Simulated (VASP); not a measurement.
# Rh (Fm-3m) in VASP: relaxation of cell and atoms with PBE

Aim: the relaxation of cell and atoms of Rh with PBE.

All numbers are computed with VASP 6.6.1; they aren't measurements. Logs are shortened: lines on timing, memory, paths and dates and some standing lists are left out, and cuts for length are marked.

## Step 1: The cell of the first run

Symmetry: Fm-3m, No. 225, cubic system. The conventional cell has a = 3.830 Å, b = 3.830 Å, c = 3.830 Å, α = 90.00°, β = 90.00°, γ = 90.00°. Rh (site symmetry m-3m) has 12 Rh at 2.71 Å within 3.6 Å.

## Step 2: Relaxation of cell and atoms, PBE

Input file INCAR:

```
SYSTEM = Rh
PREC = Accurate
ENCUT = 500
EDIFF = 1E-7
ISMEAR = -1
SIGMA = 0.15
LREAL = .FALSE.
LASPH = .TRUE.
NELM = 120
ALGO = Normal
ISIF = 3
LWAVE = .FALSE.
LCHARG = .FALSE.
GGA = PE
IBRION = 2
NSW = 80
EDIFFG = -0.001
GGA_COMPAT = .FALSE.
NELMIN = 4
```

Input file KPOINTS:

```
regular mesh
0
G
  20 20 20
  0 0 0
```

Input file POSCAR:

```
Rh
1.0
    0.0000000000      1.9149173309      1.9149173309
    1.9149173309      0.0000000000      1.9149173309
    1.9149173309      1.9149173309      0.0000000000
Rh
1
Direct
    0.0000000000      0.0000000000      0.0000000000
```

Potentials or basis: VASP PAW PBE potentials, release 64 (Rh_pv).

The run is started by

```sh
> cat potpaw_PBE.64/Rh_pv/POTCAR > POTCAR
> mpirun -np 1 vasp_std > vasp.out
```

OUTCAR:

```text
SYSTEM = Rh
   PREC = Accurate
   ENCUT = 500
   EDIFF = 1E-7
   ISMEAR = -1
   LREAL = .FALSE.
   LASPH = .TRUE.
   NELM = 120
   ISIF = 3
   GGA = PE
   IBRION = 2
   NSW = 80
   EDIFFG = -0.001
   NELMIN = 4

 ion  position               nearest neighbor table
   1  0.000  0.000  0.000-

  LATTYP: Found a face centered cubic cell.
 ALAT       =     3.8298346618

  Lattice vectors:

 A1 = (   0.0000000000,   1.9149173309,   1.9149173309)
 A2 = (   1.9149173309,   0.0000000000,   1.9149173309)
 A3 = (   1.9149173309,   1.9149173309,   0.0000000000)

Analysis of symmetry for initial positions (statically):
=====================================================================
 Subroutine PRICEL returns:
 Original cell was already a primitive cell.

 Routine SETGRP: Setting up the symmetry group for a
 face centered cubic supercell.

 Subroutine GETGRP returns: Found 48 space group operations
 (whereof 48 operations were pure point group operations)
 out of a pool of 48 trial point group operations.

The static configuration has the point symmetry O_h .

Analysis of symmetry for dynamics (positions and initial velocities):
=====================================================================
 Subroutine PRICEL returns:
 Original cell was already a primitive cell.

 Routine SETGRP: Setting up the symmetry group for a
 face centered cubic supercell.

 Subroutine GETGRP returns: Found 48 space group operations
 (whereof 48 operations were pure point group operations)
 out of a pool of 48 trial point group operations.

The dynamic configuration has the point symmetry O_h .

 Subroutine INISYM returns: Found 48 space group operations
 (whereof 48 operations are pure point group operations),
 and found     1 'primitive' translations

----------------------------------------------------------------------------------------

                                     Primitive cell

  volume of cell :      14.0437

  direct lattice vectors                    reciprocal lattice vectors
     0.000000000  1.914917331  1.914917331    -0.261107878  0.261107878  0.261107878
     1.914917331  0.000000000  1.914917331     0.261107878 -0.261107878  0.261107878
     1.914917331  1.914917331  0.000000000     0.261107878  0.261107878 -0.261107878

  length of vectors
     2.708102060  2.708102060  2.708102060     0.452252110  0.452252110  0.452252110

  position of ions in fractional coordinates (direct lattice)
     0.000000000  0.000000000  0.000000000

  ion indices of the primitive-cell ions
   primitive index   ion index
                 1           1

----------------------------------------------------------------------------------------

 KPOINTS: regular mesh

Automatic generation of k-mesh.
 Grid dimensions read from file:
 generate k-points for:   20   20   20

 Generating k-lattice:

  Cartesian coordinates                     Fractional coordinates (reciprocal lattice)
    -0.013055394  0.013055394  0.013055394     0.050000000  0.000000000  0.000000000
     0.013055394 -0.013055394  0.013055394     0.000000000  0.050000000  0.000000000
     0.013055394  0.013055394 -0.013055394     0.000000000  0.000000000  0.050000000

  Length of vectors
     0.022612606  0.022612606  0.022612606

  Shift w.r.t. Gamma in fractional coordinates (k-lattice)
     0.000000000  0.000000000  0.000000000

 Subroutine IBZKPT returns following result:
 ===========================================

 Found    256 irreducible k-points:

 Following reciprocal coordinates:
            Coordinates               Weight
  0.000000  0.000000  0.000000      1.000000
  0.050000  0.000000  0.000000      8.000000
  0.100000  0.000000  0.000000      8.000000
  0.150000  0.000000  0.000000      8.000000
  0.200000  0.000000  0.000000      8.000000
  0.250000  0.000000  0.000000      8.000000
[... 16 lines left out ...]
 -0.400000  0.050000  0.000000     24.000000
 -0.350000  0.050000  0.000000     24.000000
 [... further k-points ...]
   k-points           NKPTS =    256   k-points in BZ     NKDIM =    256   number of bands    NBANDS=     11
   number of dos      NEDOS =    301   number of ions     NIONS =      1
   total plane-waves  NPLWV =   8000
   dimension x,y,z NGX =    20 NGY =   20 NGZ =   20
   dimension x,y,z NGXF=    40 NGYF=   40 NGZF=   40
   ions per type =               1
   NGX,Y,Z   is equivalent  to a cutoff of  12.28, 12.28, 12.28 a.u.
   NGXF,Y,Z  is equivalent  to a cutoff of  24.56, 24.56, 24.56 a.u.
 SYSTEM =  Rh
   PREC   = accura    normal or accurate (medium, high low for compatibility)
   ISTART =      0    job   : 0-new  1-cont  2-samecut
   ICHARG =      2    charge: 1-file 2-atom 10-const
   ISPIN  =      1    spin polarized calculation?
   LNONCOLLINEAR =      F non collinear calculations
   LSORBIT =      F    spin-orbit coupling
   LASPH  =      T    aspherical Exc in radial PAW
   ENCUT  =  500.0 eV  36.75 Ry    6.06 a.u.   4.94  4.94  4.94*2*pi/ulx,y,z
   NELM   =    120;   NELMIN=  4; NELMDL= -5     # of ELM steps
   EDIFF  = 0.1E-06   stopping-criterion for ELM
   LREAL  =      F    real-space projection
   EDIFFG = -.1E-02   stopping-criterion for IOM
   NSW    =     80    number of steps for IOM
   IBRION =      2    ionic relax: 0-MD 1-quasi-New 2-CG
   NFREE  =      1    steps in history (QN), initial steepest desc. (CG)
   ISIF   =      3    stress and relaxation
   ISYM   =      2    0-nonsym 1-usesym 2-fastsym
   POTIM  = 0.5000    time-step for ionic-motion
   TEBEG  =    0.0;   TEEND  =   0.0 temperature during run
   PSTRESS=    0.0 pullay stress
   NELECT =      15.0000    total number of electrons
   NUPDOWN=      -1.0000    fix difference up-down
   EMIN   =  10.00;   EMAX   =-10.00  energy-range for DOS
   EFERMI =   0.00;   METHOD = LEGACY
   ISMEAR =    -1;   SIGMA  =   0.15  broadening in eV -4-tet -1-fermi 0-gaus
   EFERMI_NEDOS =   21; number of points for ismear=-14 and -15
   IALGO  =     38    algorithm
   IMIX   =      4    mixing-type and parameters
     AMIX     =   0.40;   BMIX     =  1.00
     AMIX_MAG =   1.60;   BMIX_MAG =  1.00
  volume/ion in A,a.u.               =      14.04        94.77
  Fermi-wavevector in a.u.,A,eV,Ry     =   1.673447  3.162356 38.102081  2.800424
  Thomas-Fermi vector in A             =   2.758416
   LORBIT       =      0    0 simple, 1 ext, 2 COOP (PROOUT), +10 PAW based schemes
   GGA     = PE    functional components
   LHFCALC =     F    Hartree Fock is set to
   AEXX    =    0.0000 exact exchange contribution
   IVDW    =     0    specifies the selected vdW correction
   LEPSILON=     F    determine dielectric tensor
   LRPA    =     F    only Hartree local field effects (RPA)
 conjugate gradient relaxation of ions
 non-spin polarized calculation
  energy-cutoff  :      500.00
  volume of cell :       14.04
 maximum number of plane-waves:       368
   NGX =  9   NGY =  9   NGZ =  9

--------------------------------------- Ionic step        1  -------------------------------------------

 number of electron      15.0000003 magnetization

 Free energy of the ion-electron system (eV)
  ---------------------------------------------------
  ext. energy  EPLUGINS =         0.00000000
  ---------------------------------------------------
  free energy    TOTEN  =        -7.31010899 eV

  energy without entropy =       -7.20412942  energy(sigma->0) =       -7.25711921

------------------------ aborting loop because EDIFF is reached ----------------------------------------

  FORCE on cell =-STRESS in cart. coord.  units (eV):
  Direction    XX          YY          ZZ          XY          YZ          ZX
  --------------------------------------------------------------------------------------
  -------------------------------------------------------------------------------------
  Total        0.0991388      0.0991388      0.0991388      0.0000000      0.0000000      0.0000000
  in kB       11.3103005     11.3103005     11.3103005      0.0000000      0.0000000      0.0000000
  external PRESSURE =      11.3103005 kB  Pullay stress =       0.0000000 kB
[... 160 lines left out ...]
  energy  without entropy=       -7.2035209072  energy(sigma->0) =       -7.25692378

--------------------------------------- Ionic step        6  -------------------------------------------

 number of electron      15.0000002 magnetization

 Free energy of the ion-electron system (eV)
  ---------------------------------------------------
  ext. energy  EPLUGINS =         0.00000000
  ---------------------------------------------------
  free energy    TOTEN  =        -7.31032670 eV

  energy without entropy =       -7.20349665  energy(sigma->0) =       -7.25691167

 E-fermi :  11.4233     XC(G=0): -13.8655

 val. band max:       11.4185811286   @ k =  -0.4500   0.4500   0.0000
 cond. band min:      11.4278021464   @ k =   0.3500   0.0500   0.0000
 fundamental gap:      0.0092210177
 Fermi energy:        11.4233309387

 k-point     1 :       0.0000    0.0000    0.0000
  band No.  band energies     occupation
      1     -34.8868      2.00000
      2     -34.8868      2.00000
      3     -34.8868      2.00000
      4       3.6681      2.00000
      5       8.4880      2.00000
      6       8.4880      2.00000
      7       8.4880      2.00000
      8      10.4892      1.99606
      9      10.4892      1.99606
     10      27.4502      0.00000
     11      32.0627      0.00000
[... 309 lines left out ...]
 k-point    24 :      -0.3500    0.0500    0.0000
  band No.  band energies     occupation
      1     -35.4452      2.00000
      2     -34.9827      2.00000
      3     -34.9605      2.00000
      4       5.7345      2.00000
      5       8.5475      2.00000
      6       8.6287      2.00000
      7       9.9062      1.99992
      8      11.2586      1.49974
      9      11.9850      0.04620
     10      22.5762      0.00000
     11      27.7936      0.00000

 [... further k-points ...]

------------------------ aborting loop because EDIFF is reached ----------------------------------------

  FORCE on cell =-STRESS in cart. coord.  units (eV):
  Direction    XX          YY          ZZ          XY          YZ          ZX
  --------------------------------------------------------------------------------------
  -------------------------------------------------------------------------------------
  Total       -0.0001496     -0.0001496     -0.0001496     -0.0000000     -0.0000000      0.0000000
  in kB       -0.0169923     -0.0169923     -0.0169923     -0.0000000     -0.0000000      0.0000000
  external PRESSURE =      -0.0169923 kB  Pullay stress =       0.0000000 kB
[... 16 lines left out ...]
  FREE ENERGIE OF THE ION-ELECTRON SYSTEM (eV)
  ---------------------------------------------------
  free  energy   TOTEN  =        -7.3103267009 eV

  energy  without entropy=       -7.2034966487  energy(sigma->0) =       -7.25691167

 reached required accuracy - stopping structural energy minimisation
```

It took 52 s on 1 thread of AMD EPYC 9R45 (Zen 5), shared host; peak memory 0.13 GiB.

Results:

```yaml
Free_energy: -7.3103 eV
Relaxed_volume: 14.11 Å³/atom
Relaxed_cell: a = 2.712 Å, b = 2.712 Å, c = 2.712 Å, α = 60.00°, β = 60.00°, γ = 60.00°
Space_group_after_relaxing_to_0.1_Å: Fm-3m (No. 225)
Energy_gained_by_relaxing: 0.2 meV/atom
Ionic_steps: 6
Pressure_after_relaxing: 0.0 GPa
Band_gap_on_the_k_mesh: zero (an odd number of electrons rules out a gap without spin polarisation)
```

The path:
```csv
step,energy change (eV),largest force (eV/Å),pressure (GPa),volume (Å³)
1,0.0000,0.0000,1.13,14.04
2,0.0008,0.0000,-2.40,14.25
3,-0.0002,0.0000,0.02,14.11
4,-0.0002,0.0000,-0.02,14.11
5,-0.0002,0.0000,0.03,14.10
6,-0.0002,0.0000,0.00,14.11
```

Final structure:
```
Rh
1.0
     0.00000    1.91777    1.91777
     1.91777    0.00000    1.91777
     1.91777    1.91777    0.00000
Rh
1
Direct
  0.00000 0.00000 0.00000
```

Levels at points of the mesh, in eV from the Fermi level:
```
           k point  band 5  band 6  band 7  band 8  band 9  band 10
(0.00, 0.00, 0.00)   -2.94   -2.94   -2.94   -0.93   -0.93    16.03
(0.50, 0.00, 0.00)   -3.01   -3.01    0.56    0.56    0.78     8.40
(0.50, 0.50, 0.00)   -5.70    0.53    0.96    0.96    3.25    11.97
```
